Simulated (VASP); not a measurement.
# CaO (Fm-3m) in VASP: elastic constants with PBE

Aim: the elastic constants of CaO with PBE.

All numbers are computed with VASP 6.6.1; they aren't measurements. Logs are shortened: lines on timing, memory, paths and dates and some standing lists are left out, and cuts for length are marked.

## 1. The cell of the first run

It takes space group Fm-3m (No. 225, cubic). Conventional cell: a = 4.831 Å, b = 4.831 Å, c = 4.831 Å, α = 90.00°, β = 90.00°, γ = 90.00°. Within 3.2 Å of Ca (site symmetry m-3m) lie 6 O at 2.42 Å. Within 3.2 Å of O (site symmetry m-3m) lie 6 Ca at 2.42 Å.

## 2. Elastic constants, PBE

File INCAR:

```
PREC     = Accurate       # precision mode
ENCUT    = 600            # plane-wave cutoff, eV
EDIFF    = 1E-8           # SCF threshold, eV
ISMEAR   = 0              # smearing method
SIGMA    = 0.01           # smearing width, eV
LREAL    = False          # projectors in reciprocal space
LASPH    = True           # aspherical terms in the spheres
NELM     = 120            # most SCF steps
ALGO     = Normal         # electronic algorithm
ISIF     = 3              # what is computed and relaxed
LWAVE    = False          # write WAVECAR
LCHARG   = True           # write CHGCAR
GGA      = PE             # functional
IBRION   = 6              # ionic algorithm
NFREE    = 2            
POTIM    = 0.015          # step
NSW      = 1              # ionic steps
GGA_COMPAT= False
```

File KPOINTS:

```
Automatic mesh
0
Gamma
  8 8 8
```

File POSCAR:

```
CaO
1.0
    0.0000000000      2.4153909932      2.4153909932
    2.4153909932      0.0000000000      2.4153909932
    2.4153909932      2.4153909932      0.0000000000
Ca O
1 1
Direct
    0.0000000000      0.0000000000      0.0000000000
    0.5000000000      0.5000000000      0.5000000000
```

Potentials or basis: VASP PAW PBE potentials, release 64 (Ca_sv, O).

The run is started by

```
$ cat potpaw_PBE.64/Ca_sv/POTCAR potpaw_PBE.64/O/POTCAR > POTCAR
$ mpirun -np 1 vasp_std > vasp.out
```

OUTCAR:

```text
PREC = Accurate
   ENCUT = 600
   EDIFF = 1E-8
   ISMEAR = 0
   LREAL = False
   LASPH = True
   NELM = 120
   ISIF = 3
   GGA = PE
   IBRION = 6
   NFREE = 2
   POTIM = 0.015
   NSW = 1

 ion  position               nearest neighbor table
   1  0.000  0.000  0.000-   2 2.42   2 2.42   2 2.42   2 2.42   2 2.42   2 2.42
   2  0.500  0.500  0.500-   1 2.42   1 2.42   1 2.42   1 2.42   1 2.42   1 2.42

  LATTYP: Found a face centered cubic cell.
 ALAT       =     4.8307819864

  Lattice vectors:

 A1 = (   0.0000000000,   2.4153909932,   2.4153909932)
 A2 = (   2.4153909932,   0.0000000000,   2.4153909932)
 A3 = (   2.4153909932,   2.4153909932,   0.0000000000)

Analysis of symmetry for initial positions (statically):
=====================================================================
 Subroutine PRICEL returns:
 Original cell was already a primitive cell.

 Routine SETGRP: Setting up the symmetry group for a
 face centered cubic supercell.

 Subroutine GETGRP returns: Found 48 space group operations
 (whereof 48 operations were pure point group operations)
 out of a pool of 48 trial point group operations.

The static configuration has the point symmetry O_h .

Analysis of symmetry for dynamics (positions and initial velocities):
=====================================================================
 Subroutine PRICEL returns:
 Original cell was already a primitive cell.

 Routine SETGRP: Setting up the symmetry group for a
 face centered cubic supercell.

 Subroutine GETGRP returns: Found 48 space group operations
 (whereof 48 operations were pure point group operations)
 out of a pool of 48 trial point group operations.

The dynamic configuration has the point symmetry O_h .

 Subroutine INISYM returns: Found 48 space group operations
 (whereof 48 operations are pure point group operations),
 and found     1 'primitive' translations

----------------------------------------------------------------------------------------

                                     Primitive cell

  volume of cell :      28.1833

  direct lattice vectors                    reciprocal lattice vectors
     0.000000000  2.415390993  2.415390993    -0.207005823  0.207005823  0.207005823
     2.415390993  0.000000000  2.415390993     0.207005823 -0.207005823  0.207005823
     2.415390993  2.415390993  0.000000000     0.207005823  0.207005823 -0.207005823

  length of vectors
     3.415878701  3.415878701  3.415878701     0.358544603  0.358544603  0.358544603

  position of ions in fractional coordinates (direct lattice)
     0.000000000  0.000000000  0.000000000
     0.500000000  0.500000000  0.500000000

  ion indices of the primitive-cell ions
   primitive index   ion index
                 1           1
                 2           2

----------------------------------------------------------------------------------------

 KPOINTS: Automatic mesh

Automatic generation of k-mesh.
 Grid dimensions read from file:
 generate k-points for:    8    8    8

 Generating k-lattice:

  Cartesian coordinates                     Fractional coordinates (reciprocal lattice)
    -0.025875728  0.025875728  0.025875728     0.125000000  0.000000000  0.000000000
[... 113 lines left out ...]
  Direction    XX          YY          ZZ          XY          YZ          ZX
  --------------------------------------------------------------------------------------
  -------------------------------------------------------------------------------------
  Total        0.0803776      0.0803776      0.0803776      0.0000000      0.0000000     -0.0000000
  in kB        4.5693375      4.5693375      4.5693375      0.0000000      0.0000000     -0.0000000
  external PRESSURE =       4.5693375 kB  Pullay stress =       0.0000000 kB
[... 89 lines left out ...]
  FREE ENERGIE OF THE ION-ELECTRON SYSTEM (eV)
  ---------------------------------------------------
  free  energy   TOTEN  =       -12.8020085134 eV

  energy  without entropy=      -12.8020085134  energy(sigma->0) =      -12.80200851

[... ionic steps 4 to 14 ...]

--------------------------------------- Ionic step       15  -------------------------------------------

 number of electron      15.9999999 magnetization

------------------------ aborting loop because EDIFF is reached ----------------------------------------
[... 67 lines left out ...]
--------------------------------------- Ionic step       17  -------------------------------------------

 number of electron      16.0000000 magnetization

 Free energy of the ion-electron system (eV)
  ---------------------------------------------------
  ext. energy  EPLUGINS =         0.00000000
  ---------------------------------------------------
  free energy    TOTEN  =       -12.80725697 eV

  energy without entropy =      -12.80725697  energy(sigma->0) =      -12.80725697

 E-fermi :   2.3483     XC(G=0): -10.4017

 val. band max:        2.2619933345   @ k =   0.0000   0.0000   0.0000
 cond. band min:       5.9035542606   @ k =   0.0000   0.5000   0.5000
 fundamental gap:      3.6415609261
 Fermi energy:         2.3483101682

 k-point     1 :       0.0000    0.0000    0.0000
  band No.  band energies     occupation
      1     -35.4350      2.00000
      2     -16.2101      2.00000
      3     -16.2099      2.00000
      4     -16.2099      2.00000
      5     -13.2405      2.00000
      6       2.2620      2.00000
      7       2.2620      2.00000
      8       2.2620      2.00000
      9       6.8545      0.00000
     10       8.4519      0.00000
     11       8.4528      0.00000
     12       8.4528      0.00000
[... 331 lines left out ...]
 k-point    24 :      -0.3750    0.2500    0.1250
  band No.  band energies     occupation
      1     -35.3241      2.00000
      2     -17.0442      2.00000
      3     -16.4369      2.00000
      4     -16.3292      2.00000
      5     -12.3686      2.00000
      6       0.2358      2.00000
      7       1.1493      2.00000
      8       1.2283      2.00000
      9       8.9505      0.00000
     10       9.0324      0.00000
     11      10.9307      0.00000
     12      11.0877      0.00000

 [... further k-points ...]

------------------------ aborting loop because EDIFF is reached ----------------------------------------

  FORCE on cell =-STRESS in cart. coord.  units (eV):
  Direction    XX          YY          ZZ          XY          YZ          ZX
  --------------------------------------------------------------------------------------
  -------------------------------------------------------------------------------------
  Total        0.0857425      0.0799904      0.0799904     -0.0000000      0.0000000     -0.0000000
  in kB        4.8743216      4.5473261      4.5473261     -0.0000000      0.0000000     -0.0000000
  external PRESSURE =       4.6563246 kB  Pullay stress =       0.0000000 kB
[... 17 lines left out ...]
  FREE ENERGIE OF THE ION-ELECTRON SYSTEM (eV)
  ---------------------------------------------------
  free  energy   TOTEN  =       -12.8072569722 eV

  energy  without entropy=      -12.8072569722  energy(sigma->0) =      -12.80725697

 INTERNAL STRAIN TENSORS FROM STRAINED CELLS
 ============================================

 INTERNAL STRAIN TENSOR FOR ION    1 for displacements in x,y,z  (eV/Angst):
          X           Y           Z          XY          YZ          ZX
  --------------------------------------------------------------------------------
  x     0.00000     0.00000     0.00000     0.00000    -0.00000     0.00000
  y    -0.00000    -0.00000    -0.00000     0.00000     0.00000     0.00000
  z     0.00000     0.00000    -0.00000     0.00000     0.00000    -0.00000

 INTERNAL STRAIN TENSORS FROM DISPLACED ATOMS
 ============================================

 INTERNAL STRAIN TENSOR FOR ION    1 for displacements in x,y,z  (eV/Angst):
          X           Y           Z          XY          YZ          ZX
  --------------------------------------------------------------------------------
  x     0.00000     0.00000     0.00000     0.00000     0.00000     0.00000
  y     0.00000     0.00000     0.00000     0.00000     0.00000     0.00000
  z     0.00000     0.00000     0.00000     0.00000     0.00000     0.00000

 INTERNAL STRAIN TENSOR FOR ION    2 for displacements in x,y,z  (eV/Angst):
          X           Y           Z          XY          YZ          ZX
  --------------------------------------------------------------------------------
  x     0.00000     0.00000     0.00000     0.00000     0.00000     0.00000
  y     0.00000     0.00000     0.00000     0.00000     0.00000     0.00000
  z     0.00000     0.00000     0.00000     0.00000     0.00000     0.00000

 Eigenvectors and eigenvalues of the dynamical matrix
 ----------------------------------------------------

   1 f  =    7.853024 THz    49.342003 2PiTHz  261.948671 cm-1    32.477481 meV
             X         Y         Z           dx          dy          dz
      0.000000  0.000000  0.000000     0.000000    0.000000   -0.534187
      2.415391  2.415391  2.415391     0.000000   -0.000000    0.845366
[... 21 lines left out ...]
   6 f/i=    0.000340 THz     0.002135 2PiTHz    0.011335 cm-1     0.001405 meV
             X         Y         Z           dx          dy          dz
      0.000000  0.000000  0.000000    -0.825293   -0.180117    0.033053
      2.415391  2.415391  2.415391    -0.521503   -0.113816    0.020886

--------------------------------------------------------------------------------------------------------

 ELASTIC MODULI CONTR FROM IONIC RELAXATION (kBar)
 Direction    XX          YY          ZZ          XY          YZ          ZX
 --------------------------------------------------------------------------------
 XX           0.0000      0.0000      0.0000      0.0000      0.0000      0.0000
 YY           0.0000      0.0000      0.0000      0.0000      0.0000      0.0000
 ZZ           0.0000      0.0000      0.0000      0.0000      0.0000      0.0000
 XY           0.0000      0.0000      0.0000      0.0000      0.0000      0.0000
 YZ           0.0000      0.0000      0.0000      0.0000      0.0000      0.0000
 ZX           0.0000      0.0000      0.0000      0.0000      0.0000      0.0000
 --------------------------------------------------------------------------------

 TOTAL ELASTIC MODULI (kBar)
 Direction    XX          YY          ZZ          XY          YZ          ZX
 --------------------------------------------------------------------------------
 XX        2071.6619    568.0526    568.0526     -0.0000      0.0000     -0.0000
 YY         568.0526   2071.6619    568.0526     -0.0000      0.0000      0.0000
 ZZ         568.0526    568.0526   2071.6619      0.0000     -0.0000     -0.0000
 XY          -0.0000     -0.0000      0.0000    751.2527     -0.0000      0.0000
 YZ           0.0000      0.0000     -0.0000     -0.0000    751.2527      0.0000
 ZX          -0.0000      0.0000     -0.0000      0.0000      0.0000    751.2527
 --------------------------------------------------------------------------------
```

It took 8.4 min on 1 thread of Intel Xeon 8481C, shared host; peak memory 0.27 GiB.

Results:

| Item | Value |
| --- | --- |
| Elastic constants C11, C12, C44 | 207, 57, 75 GPa |
| Voigt bulk modulus | 107 GPa |
| Highest phonon frequency at Γ, LO-TO splitting left out | 262 cm⁻¹ |

Phonon frequencies in cm⁻¹ (negative: imaginary):
```csv
q point,frequencies
"(0.000, 0.000, 0.000)",0 0 0 262 262 262
```

Elastic tensor in Voigt notation (GPa, in the Cartesian axes of the cell as first typed):
```
207  57  57   0   0   0
 57 207  57   0   0   0
 57  57 207   0   0   0
  0   0   0  75   0   0
  0   0   0   0  75   0
  0   0   0   0   0  75
```

Clamped-ion elastic tensor (GPa):
```
207  57  57   0   0   0
 57 207  57   0   0   0
 57  57 207   0   0   0
  0   0   0  75   0   0
  0   0   0   0  75   0
  0   0   0   0   0  75
```
